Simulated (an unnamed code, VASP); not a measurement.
One calculation of Ge, two programs

The input POSCAR:

```
Ge
1.0
   -2.6517244106      2.6517244106      1.3974126432
    2.6517244106     -2.6517244106      1.3974126432
    2.6517244106      2.6517244106     -1.3974126432
Ge
2
Direct
    0.2500000000      0.7500000000      0.5000000000
    0.5000000000      0.5000000000      0.0000000000
```

File INCAR.step1:

```
SYSTEM = Ge
PREC = Accurate
ENCUT = 520
ISMEAR = 0
SIGMA = 0.15
LREAL = .False.
LASPH = .True.
NELM = 80
NBANDS = 21
GGA = PE
ALGO = Normal
EDIFF = 1E-4
LWAVE = .True.
LCHARG = .False.
```

INCAR.step2

```
SYSTEM = Ge
PREC = Accurate
ENCUT = 520
EDIFF = 1E-6
ISMEAR = 0
SIGMA = 0.15
LREAL = .False.
LASPH = .True.
NELM = 80
ALGO = Normal
ISIF = 2
LWAVE = .False.
LCHARG = .False.
METAGGA = R2SCAN
LMIXTAU = .True.
NBANDS = 21
ISTART = 1
```

The input KPOINTS:

```
Automatic mesh
0
Gamma
  20 20 20
  0 0 0
```

Input for the unnamed code:

```yaml
crystal:
  lattice:
    - [-2.6517244106, 2.6517244106, 1.3974126432]
    - [2.6517244106, -2.6517244106, 1.3974126432]
    - [2.6517244106, 2.6517244106, -1.3974126432]
  atoms:
    - { symbol: Ge, position: [0.25, 0.75, 0.5] }
    - { symbol: Ge, position: [0.5, 0.5, 0.0] }
basis:
  ecutwfc: 500
kpoints:
  mp_grid: { grid: [20, 20, 20] }
hamiltonian:
  xc: r2scan
scf:
  occupations: { method: gaussian, width: 0.15 }
output:
  forces: true
  stress: true
  eigenvalues: true
```

Change from the starting cell: strain +0.030 along x and y, +0.000 along z, atoms carried along.

Alike in both runs: task single point; functional r2SCAN; k mesh 20 × 20 × 20; occupations gaussian, width 0.15 eV; no spin polarisation.

|  | VASP | unnamed code |
| --- | --- | --- |
| version | VASP 6.6.1 | unnamed code |
| potentials or method | VASP PAW PBE potentials, release 64 (Ge_d) | scalar-relativistic, plane waves, PAW |
| plane-wave cutoff (eV) | 520 | 500 |
| valence electrons in the cell | 28 | 28 |

```csv
,VASP,unnamed code,unnamed code less VASP
gap on the k mesh at the Fermi level (eV),none,none,-
pressure (GPa),-3.7,-3.5,+0.17
"traceless stress, the component that is largest in VASP (GPa)",2.04,2.10,+0.065
```

VASP's potentials were made for PBE, not for r2SCAN. A gap of «none» marks a metal or a gap that the smearing closes. With one functional, cell and mesh, what is left measures potentials, basis and numerics.

How long it took:

- unnamed code: 53 s of wall time on 1 thread of an Arm Neoverse V1, started by `dft run input.yaml --threads 1 --pin off --max-ram 2560MiB --backend cpu --events-out ev --progress --plain --runs-dir out`.

Each time is that of a single run on a shared host, so it is rough. A run may also have computed things that aren't shown. The unnamed code was a development build. These times show the scale of the cost.
